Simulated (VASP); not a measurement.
Input of a VASP 6.6.1 run:

The input INCAR:

```
SYSTEM = Sc2AlN2
  PREC = Accurate
  ENCUT = 600
  EDIFF = 1E-6
  ISMEAR = 0
  SIGMA = 0.1
  LREAL = .False.
  LASPH = .True.
  NELM = 120
  ALGO = Normal
  ISIF = 2
  LWAVE = .False.
  LCHARG = .True.
  GGA = PE
  LELF = .True.
  LVHAR = .True.
  NBANDS = 26
  GGA_COMPAT = .False.
```

File KPOINTS:

```
regular mesh
0
Gamma
  6 6 2
  0 0 0
```

POSCAR

```
Sc2AlN2
1.0
    3.1161129189      0.0000000000      0.0000000000
   -1.5580564595      2.6986329489      0.0000000000
    0.0000000000      0.0000000000      7.5761662851
Sc Al N
2 1 2
Direct
    0.3333333333      0.6666666667      0.6186117953
    0.0000000000      0.0000000000      0.9502370447
    0.3333333333      0.6666666667      0.2734593923
    0.0000000000      0.0000000000      0.4067298151
    0.6666666667      0.3333333333      0.7834854227
```

Potentials or basis: VASP PAW PBE potentials, release 64 (Sc_sv, Al, N).

Launch:

```console
$ cat potpaw_PBE.64/Sc_sv/POTCAR potpaw_PBE.64/Al/POTCAR potpaw_PBE.64/N/POTCAR > POTCAR
$ mpirun -np 1 vasp_std > vasp.out
```

(1) What does it give for the pressure?

(2) Estimate the largest force.

(3) Estimate the band gap on the k mesh.

Answers

(1) 0.4 GPa.

(2) 0.063 eV/Å.

(3) zero (an odd number of electrons rules out a gap without spin polarisation).

Caveat: the k points lie up to 0.41 Å⁻¹ apart, too coarse for converged energies and pressures of a metal.

The PBE single point behind this (5 atoms in its input) needed 52 s of wall time on one MPI rank of Intel Xeon 8481C. The host was shared with other jobs, which can slow a run.
